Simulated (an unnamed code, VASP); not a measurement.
**TiB in VASP and in the unnamed code**

```
Ti B
1.0
     6.05863    0.00000    0.00000
     0.00000    3.03300    0.00000
     0.00000    0.00000    4.52676
Ti B
4 4
Direct
  0.17739 0.25000 0.12201
  0.82261 0.75000 0.87799
  0.32261 0.75000 0.62201
  0.67739 0.25000 0.37799
  0.03019 0.25000 0.60008
  0.96981 0.75000 0.39992
  0.46981 0.75000 0.10008
  0.53019 0.25000 0.89992
```

Alike in both runs: functional PBEsol; k mesh 6 × 12 × 8; occupations gaussian, width 0.1 eV; no spin polarisation.

The unnamed code relaxed the structure, and its values are those at the end. VASP's run is a single point on that final structure, the one shown.

|  | VASP | unnamed code |
| --- | --- | --- |
| version | VASP 6.6.1 | unnamed code |
| potentials or method | VASP PAW PBE potentials, release 64 (Ti_sv, B) | scalar-relativistic, plane waves, PAW |
| plane-wave cutoff (eV) | 520 | 420 |
| valence electrons in the cell | 60 | 60 |

|  | VASP | unnamed code | unnamed code less VASP |
| --- | --- | --- | --- |
| gap on the k mesh at the Fermi level (eV) | none | none | - |
| pressure (GPa) | 0.1 | 0.0 | -0.14 |
| rms of the force components (eV/Å) | 0.005 | 0.000 | -0.0042 |

VASP's potentials were made for PBE, not for PBEsol. A gap of «none» marks a metal or a gap that the smearing closes.

Time and hardware:

- unnamed code: 103 s of wall time on 2 threads of an Arm Neoverse V1, started by `dft run input.yaml --threads 2 --pin off --max-ram 5120MiB --backend cpu --events-out ev --progress --plain --runs-dir out`.

Each run was timed once on a shared host, so it is rough. The unnamed code's time covers its whole relaxation, of 7 steps. The unnamed code was a development build.
